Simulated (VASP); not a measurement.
# Zr3O (P6_322) in VASP: further runs, part 2 of 2

VASP 6.6.1. The steps go on from the part before.

**3. Single point, PBEsol**

File INCAR:

```
PREC     = Accurate       # precision mode
ENCUT    = 520            # plane-wave cutoff, eV
EDIFF    = 1E-7           # SCF threshold, eV
ISMEAR   = 0              # smearing method
SIGMA    = 0.15           # smearing width, eV
LREAL    = F              # projectors in reciprocal space
LASPH    = T              # aspherical terms in the spheres
NELM     = 60             # most SCF steps
ALGO     = Normal         # electronic algorithm
ISIF     = 2              # what is computed and relaxed
LWAVE    = F              # write WAVECAR
LCHARG   = F              # write CHGCAR
GGA      = PS             # functional
NBANDS   = 52             # bands
```

File KPOINTS:

```
regular mesh
0
Gamma
  9 9 8
```

File POSCAR:

```
Zr3O
1.0
    5.6460296809      0.0000000000      0.0000000000
   -2.8230148404      4.8896051342      0.0000000000
    0.0000000000      0.0000000000      5.0435983139
Zr O
6 2
Direct
    0.3529025719      0.0000000000      0.0000000000
    0.3529025719      0.3529025719      0.5000000000
    0.0000000000      0.3529025719      0.0000000000
    0.6470974281      0.0000000000      0.5000000000
    0.6470974281      0.6470974281      0.0000000000
    0.0000000000      0.6470974281      0.5000000000
    0.3333333333      0.6666666667      0.2500000000
    0.6666666667      0.3333333333      0.7500000000
```

Potentials or basis: VASP PAW PBE potentials, release 64 (Zr_sv, O).

Command:

```console
$ cat potpaw_PBE.64/Zr_sv/POTCAR potpaw_PBE.64/O/POTCAR > POTCAR
$ mpirun -np 1 vasp_std > vasp.out
```

Run time: 13 min. Hardware: 1 thread of Intel Xeon 8259CL, shared host; peak memory 0.47 GiB.

It converged, with:

* Free energy: -76.4495 eV
* Pressure: 2.8 GPa
* Largest force: 0.931 eV/Å
* Band gap on the k mesh: zero (bands 42 and 43 overlap by 0.97 eV)

Forces in eV/Å, atoms in the order of the input:
```
Zr  -0.931  0.000  0.000
Zr  -0.466 -0.806  0.000
Zr   0.466 -0.806  0.000
Zr   0.931  0.000  0.000
Zr   0.466  0.806  0.000
Zr  -0.466  0.806  0.000
O    0.000  0.000  0.000
O    0.000  0.000  0.000
```

Stress tensor (GPa, compression positive):
```
1.38 0.00 0.00
0.00 1.38 0.00
0.00 0.00 5.74
```

Levels at points of the mesh, in eV from the Fermi level:
```tsv
k point	band 38	band 39	band 40	band 41	band 42	band 43	band 44	band 45	band 46	band 47
(0.00, 0.00, 0.00)	-1.46	-1.12	-1.12	0.34	0.70	0.70	0.87	0.88	0.88	1.20
(0.00, 0.00, 0.50)	-1.12	-0.39	-0.39	-0.14	-0.14	0.00	0.00	0.17	0.17	1.46
```

Caveat: the cell differs from its parent crystal (atoms shifted along a free coordinate, c/a of the conventional cell at fixed volume 0.8933); the PAW data sets were made with another functional, which shifts forces and pressure a little.

**4. Single point, PBEsol (17.40 Å³/atom, c/a of the conventional cell at fixed volume 0.9833)**

File INCAR:

```
PREC = Accurate
ENCUT = 520
EDIFF = 1E-6
ISMEAR = 0
SIGMA = 0.15
LREAL = F
LASPH = T
NELM = 60
ALGO = Normal
ISIF = 2
LWAVE = F
LCHARG = F
GGA = PS
NBANDS = 52
```

File KPOINTS:

```
Automatic mesh
0
Gamma
  9 9 8
```

File POSCAR:

```
Zr3O
1.0
    5.4682318713      0.0000000000      0.0000000000
   -2.7341159356      4.7356277143      0.0000000000
    0.0000000000      0.0000000000      5.3769123990
Zr O
6 2
Direct
    0.3394720281      0.0000000000      0.0000000000
    0.3394720281      0.3394720281      0.5000000000
    0.0000000000      0.3394720281      0.0000000000
    0.6605279719      0.0000000000      0.5000000000
    0.6605279719      0.6605279719      0.0000000000
    0.0000000000      0.6605279719      0.5000000000
    0.3333333333      0.6666666667      0.2500000000
    0.6666666667      0.3333333333      0.7500000000
```

Command:

```console
$ cat potpaw_PBE.64/Zr_sv/POTCAR potpaw_PBE.64/O/POTCAR > POTCAR
$ mpirun -np 1 vasp_std > vasp.out
```

Wall time 3.8 min (1 thread of Intel Xeon 6975P-C (Granite Rapids), shared host); peak memory 0.46 GiB.

Results (log left out):

```
Free energy            : -76.5624 eV
Pressure               : 0.3 GPa
Largest force          : 0.052 eV/Å
Band gap on the k mesh : zero (bands 42 and 43 overlap by 0.29 eV)
```

Forces in eV/Å, atoms in the order of the input:
```
Zr  -0.052  0.000  0.000
Zr  -0.026 -0.045  0.000
Zr   0.026 -0.045  0.000
Zr   0.052  0.000  0.000
Zr   0.026  0.045  0.000
Zr  -0.026  0.045  0.000
O    0.000  0.000  0.000
O    0.000  0.000  0.000
```

Stress tensor (GPa, compression positive):
```
 2.96  0.00  0.00
 0.00  2.96  0.00
 0.00  0.00 -4.94
```

Levels at points of the mesh, in eV from the Fermi level:
| k point | band 40 | band 41 | band 42 | band 43 | band 44 | band 45 |
| --- | --- | --- | --- | --- | --- | --- |
| (0.00, 0.00, 0.00) | -0.79 | -0.02 | 0.23 | 0.72 | 0.72 | 0.85 |
| (0.00, 0.00, 0.50) | -0.29 | -0.15 | -0.15 | 0.16 | 0.16 | 0.23 |

Caveat: the cell differs from its parent crystal (c/a of the conventional cell at fixed volume 0.9833); the stress differs along the axes, from -5 to 3 GPa; the PAW data sets were made with another functional, which shifts forces and pressure a little.

**5. Single point, PBEsol (17.40 Å³/atom, c/a of the conventional cell at fixed volume 0.8032)**

File INCAR:

```
SYSTEM = Zr3O
PREC = Accurate ; ENCUT = 520
EDIFF = 1E-7 ; ISMEAR = 0
SIGMA = 0.15 ; LREAL = .FALSE.
LASPH = .TRUE. ; NELM = 80
ALGO = Normal ; ISIF = 2
LWAVE = .FALSE. ; LCHARG = .FALSE.
GGA = PS ; NBANDS = 52
```

File KPOINTS:

```
Automatic mesh
0
G
  9 9 8
  0 0 0
```

POSCAR, as its differences from that of step 4:

```diff
@@ -2,5 +2,5 @@
 1.0
-    5.4682318713      0.0000000000      0.0000000000
-   -2.7341159356      4.7356277143      0.0000000000
-    0.0000000000      0.0000000000      5.3769123990
+    5.8497104291      0.0000000000      0.0000000000
+   -2.9248552145      5.0659978364      0.0000000000
+    0.0000000000      0.0000000000      4.6984874166
 Zr O
```

Command:

```console
$ cat potpaw_PBE.64/Zr_sv/POTCAR potpaw_PBE.64/O/POTCAR > POTCAR
$ mpirun -np 1 vasp_std > vasp.out
```

It took 3.9 min on 1 thread of Intel Xeon 6975P-C (Granite Rapids), shared host; peak memory 0.46 GiB.

The run converged. Its results:

* Free energy: -75.8094 eV
* Pressure: 0.8 GPa
* Largest force: 0.175 eV/Å
* Band gap on the k mesh: zero (bands 42 and 43 overlap by 0.79 eV)

Forces in eV/Å, atoms in the order of the input:
```
Zr   0.175  0.000  0.000
Zr   0.088  0.152  0.000
Zr  -0.088  0.152  0.000
Zr  -0.175  0.000  0.000
Zr  -0.088 -0.152  0.000
Zr   0.088 -0.152  0.000
O    0.000  0.000  0.000
O    0.000  0.000  0.000
```

Stress tensor (GPa, compression positive):
```
-6.62  0.00  0.00
 0.00 -6.62  0.00
 0.00  0.00 15.70
```

Levels at points of the mesh, in eV from the Fermi level:
```
           k point  band 40  band 41  band 42  band 43  band 44  band 45
(0.00, 0.00, 0.00)    -1.44     0.56     0.58     0.58     0.99     0.99
(0.00, 0.00, 0.50)    -0.47    -0.23    -0.23    -0.20    -0.20     0.58
```

Caveat: the cell differs from its parent crystal (c/a of the conventional cell at fixed volume 0.8032); the stress differs along the axes, from -7 to 16 GPa; the PAW data sets were made with another functional, which shifts forces and pressure a little.

**6. Single point, PBEsol**

File INCAR:

```
SYSTEM = Zr3O
ALGO = Normal
EDIFF = 1E-6
ENCUT = 520
GGA = PS
ISIF = 2
ISMEAR = 0
LASPH = .True.
LCHARG = .False.
LREAL = .False.
LWAVE = .False.
NBANDS = 52
NELM = 80
PREC = Accurate
SIGMA = 0.15
```

File KPOINTS:

```
k-points
0
Gamma
  9 9 8
  0 0 0
```

File POSCAR:

```
Zr3O
1.0
    5.3613299101      0.0000000000      0.0000000000
   -2.6806649551      4.6430479003      0.0000000000
    0.0000000000      0.0000000000      5.5934754953
Zr O
6 2
Direct
    0.3663331157      0.0000000000      0.0000000000
    0.3663331157      0.3663331157      0.5000000000
    0.0000000000      0.3663331157      0.0000000000
    0.6336668843      0.0000000000      0.5000000000
    0.6336668843      0.6336668843      0.0000000000
    0.0000000000      0.6336668843      0.5000000000
    0.3333333333      0.6666666667      0.2500000000
    0.6666666667      0.3333333333      0.7500000000
```

Potentials or basis: VASP PAW PBE potentials, release 64 (Zr_sv, O).

Command:

```console
$ cat potpaw_PBE.64/Zr_sv/POTCAR potpaw_PBE.64/O/POTCAR > POTCAR
$ mpirun -np 1 vasp_std > vasp.out
```

Run time: 3.6 min. Hardware: 1 thread of Intel Xeon 6975P-C (Granite Rapids), shared host; peak memory 0.44 GiB.

Results (log left out):

| Property | Result |
| --- | --- |
| Free energy | -75.4273 eV |
| Pressure | 5.9 GPa |
| Largest force | 1.621 eV/Å |
| Band gap on the k mesh | zero (bands 42 and 43 overlap by 0.55 eV) |

Forces on the atoms (eV/Å):
```
Zr  -1.621  0.000  0.000
Zr  -0.811 -1.404  0.000
Zr   0.811 -1.404  0.000
Zr   1.621  0.000  0.000
Zr   0.811  1.404  0.000
Zr  -0.811  1.404  0.000
O    0.000  0.000  0.000
O    0.000  0.000  0.000
```

Stress tensor (GPa, compression positive):
```
10.20  0.00  0.00
 0.00 10.20  0.00
 0.00  0.00 -2.60
```

Levels at points of the mesh, in eV from the Fermi level:
```
           k point  band 38  band 39  band 40  band 41  band 42  band 43  band 44  band 45  band 46  band 47
(0.00, 0.00, 0.00)    -0.85    -0.85    -0.77    -0.71    -0.03     0.75     0.75     0.76     0.76     0.98
(0.00, 0.00, 0.50)    -1.15    -0.56    -0.56    -0.36    -0.36    -0.02    -0.02     0.48     0.48     1.48
```

Caveat: the cell differs from its parent crystal (atoms shifted along a free coordinate, c/a of the conventional cell at fixed volume 1.0433); the stress differs along the axes, from -3 to 10 GPa; the PAW data sets were made with another functional, which shifts forces and pressure a little.

**7. The runs side by side**

| cell | gap on the mesh (eV) | pressure (GPa) | largest force (eV/Å) |
| --- | --- | --- | --- |
| a = 5.414, b = 5.414, c = 5.486 Å, angles 90.0, 90.0, 120.0°, 8 atoms, atomic positions A | none | 0.4 | 0.05 |
| a = 5.646, b = 5.646, c = 5.044 Å, angles 90.0, 90.0, 120.0°, 8 atoms, atomic positions B | none | 2.8 | 0.93 |
| a = 5.468, b = 5.468, c = 5.377 Å, angles 90.0, 90.0, 120.0°, 8 atoms, atomic positions A | none | 0.3 | 0.05 |
| a = 5.850, b = 5.850, c = 4.698 Å, angles 90.0, 90.0, 120.0°, 8 atoms, atomic positions A | none | 0.8 | 0.18 |
| a = 5.361, b = 5.361, c = 5.593 Å, angles 90.0, 90.0, 120.0°, 8 atoms, atomic positions C | none | 5.9 | 1.62 |

Alike in all rows: task single point; level PBEsol; potentials or basis VASP PAW PBE potentials, release 64 (Zr_sv, O); no spin polarisation; k mesh 9 × 9 × 8; cutoff (eV) 520; smearing gaussian 0.15 eV.

Caveats: the PAW data sets were made with another functional, which shifts forces and pressure a little; the stress differs along the axes, from -7 to 4 GPa (at least some runs); the stress differs along the axes, from -5 to 3 GPa (at least some runs); the stress differs along the axes, from -7 to 16 GPa (at least some runs); the stress differs along the axes, from -3 to 10 GPa (at least some runs).

Total energies depend on the potentials used, so only differences within one code and one set of settings carry meaning.
